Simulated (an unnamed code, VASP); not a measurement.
# Two plane-wave programs on HfSnO4

```
CELL_PARAMETERS angstrom
3.55631 0.00040 0.00026
0.02147 3.74599 0.00184
0.26942 0.99892 5.46955
ATOMIC_POSITIONS crystal
Hf 0.51065 0.43493 0.48712
Sn 0.97123 0.06618 0.01137
O 0.52898 0.98509 0.32742
O 0.00753 0.51683 0.17861
O 0.99562 0.47300 0.66173
O 0.48599 0.02396 0.83374
```

Change from the starting cell: the structure that the rattled cell fell into.

Alike in both runs: functional PBE; k mesh 8 × 8 × 6; occupations gaussian, width 0.02 eV; no spin polarisation.

The unnamed code relaxed the structure, and its values are those at the end. VASP's run is a single point on that final structure, the one shown.

```csv
,VASP,unnamed code
version,VASP 6.6.1,unnamed code
potentials or method,"VASP PAW PBE potentials, release 64 (Hf_pv, Sn_d, O)","scalar-relativistic, plane waves, PAW"
plane-wave cutoff (eV),520,420
valence electrons in the cell,48,64
```

```tsv
	VASP	unnamed code	unnamed code less VASP
gap on the k mesh at the Fermi level (eV)	2.00	2.02	+0.020
least direct gap on the mesh (eV)	2.15	2.16	+0.015
pressure (GPa)	-1.1	0.0	+1.05
rms of the force components (eV/Å)	0.061	0.003	-0.0580
```

VASP's potentials hold 48 valence electrons a cell and the unnamed code's 64, so a difference there can come from the potentials and not from the codes.

Spin-orbit coupling is off throughout.

Cost of the runs:

- unnamed code: 59 s of wall time on 1 thread of an AMD EPYC 9R45 (Zen 5), started by `dft run input.yaml --threads 1 --pin off --max-ram 2560MiB --backend cpu --events-out ev --progress --plain --runs-dir out`.

Each run was timed once on a host shared with other jobs, which can slow it. The unnamed code's time covers its whole relaxation, of 3 steps. The unnamed code was a development build.
